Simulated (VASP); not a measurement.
# Mg8H in VASP: a series of runs, part 2 of 2

VASP 6.6.1. The steps go on from the part before.

## (3) Single point, PBE

Input file INCAR:

```
ALGO = Normal ; DIPOL = 0.5 0.5 0.324
EDIFF = 1E-6 ; ENCUT = 520
GGA = PE ; GGA_COMPAT = F
IDIPOL = 3 ; ISIF = 2
ISMEAR = 0 ; LASPH = T
LCHARG = T ; LDIPOL = T
LELF = T ; LREAL = F
LVACPOTAV = T ; LVHAR = T
LWAVE = F ; NBANDS = 18
NELM = 120 ; NELMDL = -8
PREC = Accurate ; SIGMA = 0.1
```

Input file KPOINTS:

```
k-points
0
Gamma
  4 5 1
```

Input file POSCAR:

```
Mg8H
1.0
    6.4201385733      0.0000000000      0.0000000000
    0.0000000000      5.1379129567      0.0000000000
    0.0000000000      0.0000000000     19.1644777330
Mg H
8 1
Direct
    0.0000000000      0.7500000000      0.2087194890
    0.5000000000      0.7500000000      0.2087194890
    0.2500000000      0.2500000000      0.2570728643
    0.7500000000      0.2500000000      0.2570728643
    0.2500000000      0.7500000000      0.3587181927
    0.7500000000      0.7500000000      0.3587181927
    0.0000000000      0.2500000000      0.3999314690
    0.5000000000      0.2500000000      0.3999314690
    0.1875000000      0.2500000000      0.4669052436
```

Potentials or basis: VASP PAW PBE potentials, release 64 (Mg, H).

Command:

```console
cat potpaw_PBE.64/Mg/POTCAR potpaw_PBE.64/H/POTCAR > POTCAR
mpirun -np 1 vasp_std > vasp.out
```

OUTCAR:

```text
EDIFF = 1E-6
   ENCUT = 520
   GGA = PE
   ISIF = 2
   ISMEAR = 0
   LASPH = T
   LREAL = F
   NELM = 120
   NELMDL = -8
   PREC = Accurate

 ion  position               nearest neighbor table
   1  0.000  0.750  0.209-   3 3.17   4 3.17   3 3.17   4 3.17   2 3.21   2 3.21   6 3.29   5 3.29

   2  0.500  0.750  0.209-   3 3.17   4 3.17   3 3.17   4 3.17   1 3.21   1 3.21   6 3.29   5 3.29

   3  0.250  0.250  0.257-   1 3.17   2 3.17   1 3.17   2 3.17   7 3.17   8 3.17   4 3.21   4 3.21
                             5 3.22   5 3.22
   4  0.750  0.250  0.257-   1 3.17   2 3.17   1 3.17   2 3.17   7 3.17   8 3.17   3 3.21   3 3.21
                             6 3.22   6 3.22
   5  0.250  0.750  0.359-   7 3.13   8 3.13   7 3.13   8 3.13   6 3.21   6 3.21   3 3.22   3 3.22
                             1 3.29   2 3.29
   6  0.750  0.750  0.359-   7 3.13   8 3.13   7 3.13   8 3.13   5 3.21   5 3.21   4 3.22   4 3.22
                             1 3.29   2 3.29
   7  0.000  0.250  0.400-   9 1.76   6 3.13   5 3.13   5 3.13   6 3.13   4 3.17   3 3.17   8 3.21
                             8 3.21
   8  0.500  0.250  0.400-   5 3.13   6 3.13   5 3.13   6 3.13   3 3.17   4 3.17   7 3.21   7 3.21

   9  0.188  0.250  0.467-   7 1.76

  LATTYP: Found a simple orthorhombic cell.
 ALAT       =     5.1379129567
 B/A-ratio  =     1.2495615686
 C/A-ratio  =     3.7300121459

  Lattice vectors:

 A1 = (   0.0000000000,  -5.1379129567,   0.0000000000)
 A2 = (   6.4201385733,   0.0000000000,   0.0000000000)
 A3 = (   0.0000000000,   0.0000000000,  19.1644777330)

Analysis of symmetry for initial positions (statically):
=====================================================================
 Subroutine PRICEL returns:
 Original cell was already a primitive cell.

 Routine SETGRP: Setting up the symmetry group for a
 simple orthorhombic supercell.

 Subroutine GETGRP returns: Found  2 space group operations
 (whereof  1 operations were pure point group operations)
 out of a pool of  8 trial point group operations.

The static configuration has the point symmetry C_1 .
[... 144 lines left out ...]
 non-spin polarized calculation
 Gauss-broadening in eV      SIGMA  =   0.10
  energy-cutoff  :      520.00
  volume of cell :      632.16
 maximum number of plane-waves:     17060
 NGX is ok and might be reduce to    48

 number of electron      17.0000000 magnetization

 dipolmoment           0.000000      0.000000      0.120443 electrons x Angstroem

 Free energy of the ion-electron system (eV)
  ---------------------------------------------------
  ext. energy  EPLUGINS =         0.00000000
  ---------------------------------------------------
  free energy    TOTEN  =       -12.44425690 eV

  energy without entropy =      -12.40963297  energy(sigma->0) =      -12.42694494

 E-fermi :  -1.9051     XC(G=0):  -3.4254

 val. band max:       -1.9437079430   @ k =   0.2500   0.2000   0.0000
 cond. band min:      -1.8591337960   @ k =   0.5000   0.0000   0.0000
 fundamental gap:      0.0845741470
 Fermi energy:        -1.9050860735

 k-point     1 :       0.0000    0.0000    0.0000
  band No.  band energies     occupation
      1      -8.0113      2.00000
      2      -6.3171      2.00000
      3      -4.8081      2.00000
      4      -4.2978      2.00000
      5      -4.0516      2.00000
      6      -2.6807      2.00000
[... 166 lines left out ...]
      5      -4.6002      2.00000
      6      -3.9689      2.00000
[... 10 lines left out ...]
     17       1.8387      0.00000
     18       2.1816      0.00000

------------------------ aborting loop because EDIFF is reached ----------------------------------------

  FORCE on cell =-STRESS in cart. coord.  units (eV):
  Direction    XX          YY          ZZ          XY          YZ          ZX
  --------------------------------------------------------------------------------------
  -------------------------------------------------------------------------------------
  Total       -2.7733861     -1.2882020     -0.7281697      0.0000000      0.0000000      0.8624549
  in kB       -7.0289876     -3.2648740     -1.8455042      0.0000000      0.0000000      2.1858423
  external PRESSURE =      -4.0464553 kB  Pullay stress =       0.0000000 kB

 VOLUME and BASIS-vectors are now :
 -----------------------------------------------------------------------------
  energy-cutoff  :      520.00
  volume of cell :      632.16
      direct lattice vectors                 reciprocal lattice vectors
     6.420138573  0.000000000  0.000000000     0.155759878  0.000000000  0.000000000
     0.000000000  5.137912957  0.000000000     0.000000000  0.194631557  0.000000000
     0.000000000  0.000000000 19.164477733     0.000000000  0.000000000  0.052179872

 POSITION                                       TOTAL-FORCE (eV/Angst)
 -----------------------------------------------------------------------------------
      0.00000      3.85343      4.00000         0.027521      0.000000      0.207818
      3.21007      3.85343      4.00000        -0.023640      0.000000      0.231401
      1.60503      1.28448      4.92667         0.020859      0.000000     -0.138386
      4.81510      1.28448      4.92667         0.021927      0.000000     -0.133091
      1.60503      3.85343      6.87465         0.025345      0.000000     -0.206538
      4.81510      3.85343      6.87465        -0.047037      0.000000      0.055780
      0.00000      1.28448      7.66448        -0.459564      0.000000     -0.241977
      3.21007      1.28448      7.66448        -0.326435      0.000000      0.201235
      1.20378      1.28448      8.94800         0.761024      0.000000      0.023759
 -----------------------------------------------------------------------------------
    total drift:                               -0.000036      0.000000     -0.000037

  FREE ENERGIE OF THE ION-ELECTRON SYSTEM (eV)
  ---------------------------------------------------
  free  energy   TOTEN  =       -12.4442568952 eV

  energy  without entropy=      -12.4096329750  energy(sigma->0) =      -12.42694494

 vacuum level on the upper side and lower side of the slab         2.282         1.621
```

OSZICAR:

```text
N       E                     dE             d eps       ncg     rms          rms(c)
DAV:   1     0.372319070114E+02    0.37232E+02   -0.37222E+03   324   0.564E+02
DAV:   2    -0.102193036750E+02   -0.47451E+02   -0.43957E+02   428   0.820E+01
DAV:   3    -0.134749024371E+02   -0.32556E+01   -0.31705E+01   452   0.226E+01
[... 17 lines left out ...]
DAV:  21    -0.124442193332E+02   -0.38289E-04   -0.23169E-06   364   0.625E-03    0.155E-03
DAV:  22    -0.124442467777E+02   -0.27444E-04   -0.16743E-06   360   0.512E-03    0.552E-04
DAV:  23    -0.124442527767E+02   -0.59990E-05   -0.26075E-07   304   0.197E-03    0.349E-04
DAV:  24    -0.124442562747E+02   -0.34980E-05   -0.22819E-07   260   0.179E-03    0.259E-04
DAV:  25    -0.124442568952E+02   -0.62052E-06   -0.83558E-08   348   0.116E-03
   1 F= -.12444257E+02 E0= -.12426945E+02  d E =-.346239E-01
```

stdout:

```text
POSCAR found type information on POSCAR MgH
 POSCAR found :  2 types and       9 ions
 scaLAPACK will be used
 LDA part: xc-table for (Slater+PW92), standard interpolation
 POSCAR, INCAR and KPOINTS ok, starting setup
 FFT: planning ... GRIDC
 FFT: planning ... GRID_SOFT
 FFT: planning ... GRID
 WAVECAR not read
 entering main loop
 -----------------------------------------------------------------------------
|                                                                             |
|           W    W    AA    RRRRR   N    N  II  N    N   GGGG   !!!           |
|           W    W   A  A   R    R  NN   N  II  NN   N  G    G  !!!           |
|           W    W  A    A  R    R  N N  N  II  N N  N  G       !!!           |
|           W WW W  AAAAAA  RRRRR   N  N N  II  N  N N  G  GGG   !            |
|           WW  WW  A    A  R   R   N   NN  II  N   NN  G    G                |
|           W    W  A    A  R    R  N    N  II  N    N   GGGG   !!!           |
|                                                                             |
|     Did not find any points to average over, which means that no vacuum     |
|     field-free region was found. Please increase the size of  your cell     |
|     in the dimension of the dipole correction to obtain accurate            |
|     workfunction values.                                                    |
|                                                                             |
 -----------------------------------------------------------------------------
```

It took 3.4 min on 1 thread of Intel Xeon 8481C, shared host; peak memory 0.59 GiB.

What came out:

```
Free energy            : -12.4443 eV
Largest force          : 0.761 eV/Å
Band gap on the k mesh : zero (an odd number of electrons rules out a gap without spin polarisation)
```

Forces on the atoms (eV/Å):
```
Mg   0.028  0.000  0.208
Mg  -0.024  0.000  0.231
Mg   0.021  0.000 -0.138
Mg   0.022  0.000 -0.133
Mg   0.025  0.000 -0.207
Mg  -0.047  0.000  0.056
Mg  -0.460  0.000 -0.242
Mg  -0.326  0.000  0.201
H    0.761  0.000  0.024
```

The gap in the log of VASP goes by the Fermi energy; the results here count the filled bands.